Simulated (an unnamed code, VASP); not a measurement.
## One calculation of MgS, two programs

```xyz
2
Lattice="0.0000 2.6015 2.7178 2.6015 0.0000 2.7178 2.6015 2.6015 0.0000" Properties=species:S:1:pos:R:3 pbc="T T T"
Mg    0.0000    0.0000    0.0000
S     2.6015    2.6015    2.7178
```

Change from the starting cell: uniaxial_z strain +4.5%.

Alike in both runs: task single point; functional r2SCAN; k mesh 8 × 8 × 8; no spin polarisation.

```csv
,VASP,unnamed code
version,VASP 6.6.1,unnamed code
potentials or method,"VASP PAW PBE potentials, release 64 (Mg, S)","plane waves, PAW"
plane-wave cutoff (eV),520,500
occupations,"gaussian, width 0.01 eV",fixed
valence electrons in the cell,8,16
```

The unnamed code gave:

```
gap on the k mesh at the Fermi level (eV)                     : 3.20
pressure (GPa)                                                : -2.9
traceless stress, the component that is largest in VASP (GPa) : -2.26
```

Which values does VASP return?

gap on the k mesh at the Fermi level (eV): 3.17; pressure (GPa): -3.3; traceless stress, the component that is largest in VASP (GPa): -2.20.

VASP's potentials were made for PBE, not for r2SCAN. VASP's potentials hold 8 valence electrons a cell and the unnamed code's 16, so a difference there can come from the potentials and not from the codes.

Run times:

|  | VASP | unnamed code |
| --- | --- | --- |
| wall time | not given | 2.8 s |
| run on | 1 core | 4 threads |
| processor | Intel Xeon Platinum 8488C (Sapphire Rapids) | not recorded |
| launch command | `mpirun -np 1 vasp_std > vasp.out` | `dft run input.yaml --threads 4 --pin off --max-ram 3686MiB --backend cpu --events-out ev --progress --plain --runs-dir out` |

Each time is that of a single run on a host shared with other jobs, which can slow it. A run may also have computed things that aren't shown. The unnamed code was a development build.
